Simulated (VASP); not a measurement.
# Ti2Ni (Fd-3m) in VASP: relaxation of cell and atoms with PBEsol

Aim: the relaxation of cell and atoms of Ti2Ni with PBEsol.

All numbers are computed with VASP 6.6.1; they aren't measurements. Logs are shortened: lines on timing, memory, paths and dates and some standing lists are left out, and cuts for length are marked.

### 1 The cell of the first run

It takes space group Fd-3m (No. 227, cubic). The conventional cell has a = 6.958 Å, b = 6.958 Å, c = 6.958 Å, α = 90.00°, β = 90.00°, γ = 90.00°. Within 3.2 Å of Ti (site symmetry -3m) lie 6 Ti at 2.46 Å and 6 Ni at 2.88 Å. Within 3.8 Å of Ni (site symmetry -43m) lie 12 Ti at 2.88 Å and 4 Ni at 3.01 Å.

### 2 Relaxation of cell and atoms, PBEsol

The input, INCAR:

```
SYSTEM = Ti2Ni
PREC = Accurate
ENCUT = 600
EDIFF = 1E-7
ISMEAR = 0
SIGMA = 0.1
LREAL = .FALSE.
LASPH = .TRUE.
NELM = 120
ALGO = Normal
ISIF = 3
LWAVE = .FALSE.
LCHARG = .FALSE.
GGA = PS
IBRION = 2
NSW = 80
EDIFFG = -0.01
GGA_COMPAT = .FALSE.
NELMIN = 4
```

The input, KPOINTS:

```
Automatic mesh
0
G
  10 10 10
  0 0 0
```

The input, POSCAR:

```
Ti2Ni
1.0
    0.0000000000      3.4787926681      3.4787926681
    3.4787926681      0.0000000000      3.4787926681
    3.4787926681      3.4787926681      0.0000000000
Ti Ni
4 2
Direct
    0.1250000000      0.1250000000      0.1250000000
    0.6250000000      0.1250000000      0.1250000000
    0.1250000000      0.1250000000      0.6250000000
    0.1250000000      0.6250000000      0.1250000000
    0.5000000000      0.5000000000      0.5000000000
    0.7500000000      0.7500000000      0.7500000000
```

Potentials or basis: VASP PAW PBE potentials, release 64 (Ti_sv, Ni).

The run is started by

```console
$ cat potpaw_PBE.64/Ti_sv/POTCAR potpaw_PBE.64/Ni/POTCAR > POTCAR
$ mpirun -np 1 vasp_std > vasp.out
```

OUTCAR:

```text
SYSTEM = Ti2Ni
   PREC = Accurate
   ENCUT = 600
   EDIFF = 1E-7
   ISMEAR = 0
   LREAL = .FALSE.
   LASPH = .TRUE.
   NELM = 120
   ISIF = 3
   GGA = PS
   IBRION = 2
   NSW = 80
   EDIFFG = -0.01
   NELMIN = 4

 ion  position               nearest neighbor table
   1  0.125  0.125  0.125-   2 2.46   3 2.46   4 2.46   3 2.46   4 2.46   2 2.46   6 2.88   5 2.88
                             6 2.88   5 2.88   6 2.88   5 2.88
   2  0.625  0.125  0.125-   1 2.46   3 2.46   4 2.46   1 2.46   3 2.46   4 2.46   5 2.88   6 2.88
                             5 2.88   5 2.88   6 2.88   6 2.88
   3  0.125  0.125  0.625-   1 2.46   1 2.46   2 2.46   4 2.46   4 2.46   2 2.46   6 2.88   5 2.88
                             6 2.88   5 2.88   6 2.88   5 2.88
   4  0.125  0.625  0.125-   1 2.46   3 2.46   1 2.46   2 2.46   3 2.46   2 2.46   5 2.88   6 2.88
                             5 2.88   6 2.88   6 2.88   5 2.88
   5  0.500  0.500  0.500-   1 2.88   3 2.88   4 2.88   1 2.88   2 2.88   3 2.88   2 2.88   4 2.88
                             2 2.88   3 2.88   4 2.88   1 2.88   6 3.01   6 3.01   6 3.01   6 3.01
   6  0.750  0.750  0.750-   2 2.88   3 2.88   4 2.88   2 2.88   4 2.88   1 2.88   2 2.88   3 2.88
                             1 2.88   3 2.88   4 2.88   1 2.88   5 3.01   5 3.01   5 3.01   5 3.01

  LATTYP: Found a face centered cubic cell.
 ALAT       =     6.9575853362

  Lattice vectors:

 A1 = (   0.0000000000,   3.4787926681,   3.4787926681)
 A2 = (   3.4787926681,   0.0000000000,   3.4787926681)
 A3 = (   3.4787926681,   3.4787926681,   0.0000000000)

Analysis of symmetry for initial positions (statically):
=====================================================================
 Subroutine PRICEL returns:
 Original cell was already a primitive cell.

 Routine SETGRP: Setting up the symmetry group for a
 face centered cubic supercell.

 Subroutine GETGRP returns: Found 48 space group operations
 (whereof 24 operations were pure point group operations)
 out of a pool of 48 trial point group operations.

The static configuration has the point symmetry T_d .
 The point group associated with its full space group is O_h .

Analysis of symmetry for dynamics (positions and initial velocities):
=====================================================================
 Subroutine PRICEL returns:
 Original cell was already a primitive cell.

 Routine SETGRP: Setting up the symmetry group for a
 face centered cubic supercell.

 Subroutine GETGRP returns: Found 48 space group operations
 (whereof 24 operations were pure point group operations)
 out of a pool of 48 trial point group operations.

The dynamic configuration has the point symmetry T_d .
 The point group associated with its full space group is O_h .

 Subroutine INISYM returns: Found 48 space group operations
 (whereof 24 operations are pure point group operations),
 and found     1 'primitive' translations

----------------------------------------------------------------------------------------

                                     Primitive cell

  volume of cell :      84.2007

  direct lattice vectors                    reciprocal lattice vectors
     0.000000000  3.478792668  3.478792668    -0.143728025  0.143728025  0.143728025
     3.478792668  0.000000000  3.478792668     0.143728025 -0.143728025  0.143728025
     3.478792668  3.478792668  0.000000000     0.143728025  0.143728025 -0.143728025

  length of vectors
     4.919755772  4.919755772  4.919755772     0.248944242  0.248944242  0.248944242

  position of ions in fractional coordinates (direct lattice)
     0.125000000  0.125000000  0.125000000
     0.625000000  0.125000000  0.125000000
     0.125000000  0.125000000  0.625000000
     0.125000000  0.625000000  0.125000000
     0.500000000  0.500000000  0.500000000
     0.750000000  0.750000000  0.750000000

  ion indices of the primitive-cell ions
   primitive index   ion index
                 1           1
                 2           2
                 3           3
                 4           4
                 5           5
                 6           6

----------------------------------------------------------------------------------------

 KPOINTS: Automatic mesh

Automatic generation of k-mesh.
 Grid dimensions read from file:
 generate k-points for:   10   10   10

 Generating k-lattice:

  Cartesian coordinates                     Fractional coordinates (reciprocal lattice)
    -0.014372803  0.014372803  0.014372803     0.100000000  0.000000000  0.000000000
     0.014372803 -0.014372803  0.014372803     0.000000000  0.100000000  0.000000000
     0.014372803  0.014372803 -0.014372803     0.000000000  0.000000000  0.100000000

  Length of vectors
     0.024894424  0.024894424  0.024894424

  Shift w.r.t. Gamma in fractional coordinates (k-lattice)
     0.000000000  0.000000000  0.000000000

 Subroutine IBZKPT returns following result:
 ===========================================

 Found     47 irreducible k-points:

 Following reciprocal coordinates:
            Coordinates               Weight
  0.000000  0.000000  0.000000      1.000000
  0.100000  0.000000  0.000000      8.000000
  0.200000  0.000000  0.000000      8.000000
  0.300000  0.000000  0.000000      8.000000
  0.400000  0.000000  0.000000      8.000000
  0.500000  0.000000  0.000000      4.000000
[... 16 lines left out ...]
  0.300000  0.300000  0.000000      6.000000
  0.400000  0.300000  0.000000     24.000000
 [... further k-points ...]
   k-points           NKPTS =     47   k-points in BZ     NKDIM =     47   number of bands    NBANDS=     40
   number of dos      NEDOS =    301   number of ions     NIONS =      6
   total plane-waves  NPLWV =  64000
   dimension x,y,z NGX =    40 NGY =   40 NGZ =   40
   dimension x,y,z NGXF=    80 NGYF=   80 NGZF=   80
   ions per type =               4   2
   NGX,Y,Z   is equivalent  to a cutoff of  13.52, 13.52, 13.52 a.u.
   NGXF,Y,Z  is equivalent  to a cutoff of  27.03, 27.03, 27.03 a.u.
 SYSTEM =  Ti2Ni
   PREC   = accura    normal or accurate (medium, high low for compatibility)
   ISTART =      0    job   : 0-new  1-cont  2-samecut
   ICHARG =      2    charge: 1-file 2-atom 10-const
   ISPIN  =      1    spin polarized calculation?
   LNONCOLLINEAR =      F non collinear calculations
   LSORBIT =      F    spin-orbit coupling
   LASPH  =      T    aspherical Exc in radial PAW
   ENCUT  =  600.0 eV  44.10 Ry    6.64 a.u.   9.83  9.83  9.83*2*pi/ulx,y,z
   NELM   =    120;   NELMIN=  4; NELMDL= -5     # of ELM steps
   EDIFF  = 0.1E-06   stopping-criterion for ELM
   LREAL  =      F    real-space projection
   EDIFFG = -.1E-01   stopping-criterion for IOM
   NSW    =     80    number of steps for IOM
   IBRION =      2    ionic relax: 0-MD 1-quasi-New 2-CG
   NFREE  =      1    steps in history (QN), initial steepest desc. (CG)
   ISIF   =      3    stress and relaxation
   ISYM   =      2    0-nonsym 1-usesym 2-fastsym
   POTIM  = 0.5000    time-step for ionic-motion
   TEBEG  =    0.0;   TEEND  =   0.0 temperature during run
   PSTRESS=    0.0 pullay stress
   NELECT =      68.0000    total number of electrons
   NUPDOWN=      -1.0000    fix difference up-down
   EMIN   =  10.00;   EMAX   =-10.00  energy-range for DOS
   EFERMI =   0.00;   METHOD = LEGACY
   ISMEAR =     0;   SIGMA  =   0.10  broadening in eV -4-tet -1-fermi 0-gaus
   EFERMI_NEDOS =   21; number of points for ismear=-14 and -15
   IALGO  =     38    algorithm
   IMIX   =      4    mixing-type and parameters
     AMIX     =   0.40;   BMIX     =  1.00
     AMIX_MAG =   1.60;   BMIX_MAG =  1.00
  volume/ion in A,a.u.               =      14.03        94.70
  Fermi-wavevector in a.u.,A,eV,Ry     =   1.524542  2.880966 31.623026  2.324227
  Thomas-Fermi vector in A             =   2.632834
   LORBIT       =      0    0 simple, 1 ext, 2 COOP (PROOUT), +10 PAW based schemes
   GGA     = PS    functional components
   LHFCALC =     F    Hartree Fock is set to
   AEXX    =    0.0000 exact exchange contribution
   IVDW    =     0    specifies the selected vdW correction
   LEPSILON=     F    determine dielectric tensor
   LRPA    =     F    only Hartree local field effects (RPA)
 conjugate gradient relaxation of ions
 non-spin polarized calculation
 Gauss-broadening in eV      SIGMA  =   0.10
  energy-cutoff  :      600.00
  volume of cell :       84.20
 maximum number of plane-waves:      2832
   NGX = 19   NGY = 19   NGZ = 19

--------------------------------------- Ionic step        1  -------------------------------------------

 number of electron      67.9999986 magnetization

 Free energy of the ion-electron system (eV)
  ---------------------------------------------------
  ext. energy  EPLUGINS =         0.00000000
  ---------------------------------------------------
  free energy    TOTEN  =       -43.81969122 eV

  energy without entropy =      -43.79102505  energy(sigma->0) =      -43.80535814

------------------------ aborting loop because EDIFF is reached ----------------------------------------

  FORCE on cell =-STRESS in cart. coord.  units (eV):
  Direction    XX          YY          ZZ          XY          YZ          ZX
  --------------------------------------------------------------------------------------
  -------------------------------------------------------------------------------------
  Total        1.0177454      1.0177454      1.0177454      0.0000000     -0.0000000      0.0000000
  in kB       19.3657402     19.3657402     19.3657402      0.0000000     -0.0000000      0.0000000
  external PRESSURE =      19.3657402 kB  Pullay stress =       0.0000000 kB
[... 65 lines left out ...]
  energy  without entropy=      -43.7957237703  energy(sigma->0) =      -43.81045233

--------------------------------------- Ionic step        3  -------------------------------------------

 number of electron      68.0000001 magnetization

 Free energy of the ion-electron system (eV)
  ---------------------------------------------------
  ext. energy  EPLUGINS =         0.00000000
  ---------------------------------------------------
  free energy    TOTEN  =       -43.82760092 eV

  energy without entropy =      -43.79844194  energy(sigma->0) =      -43.81302143

 E-fermi :   8.6409     XC(G=0): -12.3377

 val. band max:        8.6397757695   @ k =  -0.2000   0.3000   0.1000
 cond. band min:       8.6412406516   @ k =   0.5000   0.3000   0.1000
 fundamental gap:      0.0014648821
 Fermi energy:         8.6408659480

 k-point     1 :       0.0000    0.0000    0.0000
  band No.  band energies     occupation
      1     -47.5099      2.00000
      2     -47.0219      2.00000
      3     -47.0219      2.00000
      4     -47.0219      2.00000
      5     -25.1481      2.00000
      6     -24.1730      2.00000
[... 1021 lines left out ...]
     39      10.2461      0.00000
     40      10.3238      0.00000

 [... further k-points ...]

------------------------ aborting loop because EDIFF is reached ----------------------------------------

  FORCE on cell =-STRESS in cart. coord.  units (eV):
  Direction    XX          YY          ZZ          XY          YZ          ZX
  --------------------------------------------------------------------------------------
  -------------------------------------------------------------------------------------
  Total       -0.0037557     -0.0037557     -0.0037557     -0.0000000     -0.0000000      0.0000000
  in kB       -0.0703533     -0.0703533     -0.0703533     -0.0000000     -0.0000000      0.0000000
  external PRESSURE =      -0.0703533 kB  Pullay stress =       0.0000000 kB
[... 21 lines left out ...]
  FREE ENERGIE OF THE ION-ELECTRON SYSTEM (eV)
  ---------------------------------------------------
  free  energy   TOTEN  =       -43.8276009151 eV

  energy  without entropy=      -43.7984419436  energy(sigma->0) =      -43.81302143

 reached required accuracy - stopping structural energy minimisation
```

It took 16 min on 1 thread of Oxide Virtual Turin-like, shared host; peak memory 0.31 GiB.

What came out:

```
Free energy                           : -43.8276 eV
Relaxed volume                        : 14.25 Å³/atom
Relaxed cell                          : a = 4.945 Å, b = 4.945 Å, c = 4.945 Å, α = 60.00°, β = 60.00°, γ = 60.00°
Space group after relaxing (to 0.1 Å) : Fd-3m (No. 227)
Energy gained by relaxing             : 1.3 meV/atom
Ionic steps                           : 3
Pressure after relaxing               : 0.0 GPa
Band gap on the k mesh                : zero (bands 34 and 35 overlap by 0.47 eV)
```

The path:
```
step  energy change (eV)  largest force (eV/Å)  pressure (GPa)  volume (Å³)
   1              0.0000                0.0000            1.94        84.20
   2             -0.0055                0.0000           -0.98        86.28
   3             -0.0079                0.0000           -0.01        85.53
```

Final structure:
```
Ti Ni
1.0
     0.00000    3.49700    3.49700
     3.49700    0.00000    3.49700
     3.49700    3.49700    0.00000
Ti Ni
4 2
Direct
  0.12500 0.12500 0.12500
  0.62500 0.12500 0.12500
  0.12500 0.12500 0.62500
  0.12500 0.62500 0.12500
  0.50000 0.50000 0.50000
  0.75000 0.75000 0.75000
```

Levels at points of the mesh, in eV from the Fermi level:
```csv
k point,band 31,band 32,band 33,band 34,band 35,band 36,band 37,band 38
"(0.00, 0.00, 0.00)",-1.34,-0.36,-0.36,-0.36,-0.18,-0.18,3.25,3.47
"(0.50, 0.00, 0.00)",-0.55,-0.55,-0.29,-0.29,0.56,0.56,0.80,1.19
"(0.50, 0.50, 0.00)",-0.86,-0.86,0.15,0.15,0.21,0.21,1.23,1.23
```

Caveat: the PAW data sets were made with another functional, which shifts forces and pressure a little. Zero-point motion and thermal expansion aren't in these numbers.
